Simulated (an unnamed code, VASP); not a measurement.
## Two plane-wave programs on BaMg2B2

```xyz
5
Lattice="0.0000 3.1381 4.6438 3.1386 0.0000 4.6438 3.1386 3.1381 0.0000" Properties=species:S:1:pos:R:3 pbc="T T T"
Ba    0.0000    0.0000    0.0000
Mg    1.5693    1.5691    2.3219
Mg    4.7078    4.7072    6.9657
B     3.1386    3.1381    5.4703
B     3.1386    3.1381    3.8173
```

Alike in both runs: functional PBE; k mesh 10 × 10 × 10; occupations gaussian, width 0.1 eV; no spin polarisation.

The unnamed code relaxed the structure, and its values are those at the end. VASP's run is a single point on that final structure, the one shown.

|  | VASP | unnamed code |
| --- | --- | --- |
| version | VASP 6.6.1 | unnamed code |
| potentials or method | VASP PAW PBE potentials, release 64 (Ba_sv, Mg, B) | scalar-relativistic, plane waves, PAW |
| plane-wave cutoff (eV) | 520 | 420 |
| valence electrons in the cell | 20 | 36 |

```csv
,VASP,unnamed code,unnamed code less VASP
gap on the k mesh at the Fermi level (eV),none,none,-
pressure (GPa),0.4,0.0,-0.38
rms of the force components (eV/Å),0.009,0.000,-0.0087
```

A gap of «none» marks a metal or a gap that the smearing closes. With one functional, cell and mesh, what is left measures potentials, basis and numerics. VASP's potentials hold 20 valence electrons a cell and the unnamed code's 36, so a difference there can come from the potentials and not from the codes.

Spin-orbit coupling is off throughout.

Cost of the runs:

|  | unnamed code | VASP |
| --- | --- | --- |
| wall time | 252 s | not given |
| run on | 1 thread | 1 core |
| processor | Intel Xeon at 2.5 GHz (Skylake/Cascade Lake) | Intel Xeon 6975P-C (Granite Rapids) |
| launch command | `dft run input.yaml --threads 1 --pin off --max-ram 2560MiB --backend cpu --events-out ev --progress --plain --runs-dir out` | `mpirun -np 1 vasp_std > vasp.out` |

Each run was timed once on a shared host, so it is rough. The unnamed code's time covers its whole relaxation, of 6 steps. The unnamed code was a development build. These times show the scale of the cost.
